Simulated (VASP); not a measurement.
Here is a VASP 6.6.1 calculation.

The input POSCAR:

```
MgSe
1.0
    0.0000000000      2.7362727707      2.7362727707
    2.7362727707      0.0000000000      2.7362727707
    2.7362727707      2.7362727707      0.0000000000
Mg Se
1 1
Direct
    0.0000000000      0.0000000000      0.0000000000
    0.5000000000      0.5000000000      0.5000000000
```

File INCAR.step1:

```
PREC = Accurate
ENCUT = 580
EDIFF = 1E-5
ISMEAR = 0
SIGMA = 0.01
LREAL = F
LASPH = T
NELM = 120
ALGO = Normal
ISIF = 2
LWAVE = T
NBANDS = 11
GGA = PE
GGA_COMPAT = F
```

INCAR.step2

```
PREC = Accurate
ENCUT = 580
EDIFF = 1E-6
ISMEAR = 0
SIGMA = 0.01
LREAL = F
LASPH = T
NELM = 120
ALGO = Normal
ISIF = 2
LWAVE = F
LCHARG = T
METAGGA = R2SCAN
LHFCALC = T
AEXX = 0.1
LMIXTAU = T
PRECFOCK = Normal
LELF = T
LVHAR = T
NBANDS = 11
ISTART = 1
GGA_COMPAT = F
```

The input KPOINTS:

```
Automatic mesh
0
Gamma
  6 6 6
```

Potentials or basis: VASP PAW PBE potentials, release 64 (Mg, Se).

Command:

```sh
$ cat potpaw_PBE.64/Mg/POTCAR potpaw_PBE.64/Se/POTCAR > POTCAR
$ cp INCAR.step1 INCAR
$ mpirun -np 1 vasp_std > vasp.out
$ cp INCAR.step2 INCAR
$ mpirun -np 1 vasp_std > vasp.out
```

(1) What does it give for the band gap on the k mesh?

(2) What does it give for the pressure?

Answers

(1) 2.97 eV (least direct gap 3.93 eV).

(2) -0.7 GPa.

Caveat: the PAW data sets were made with another functional, which shifts forces and pressure a little.

Run time: the r2SCANh single point behind this (2 atoms in its input) took 18 min of wall time on one MPI rank of virtual AMD Turin. The host was shared with other jobs.
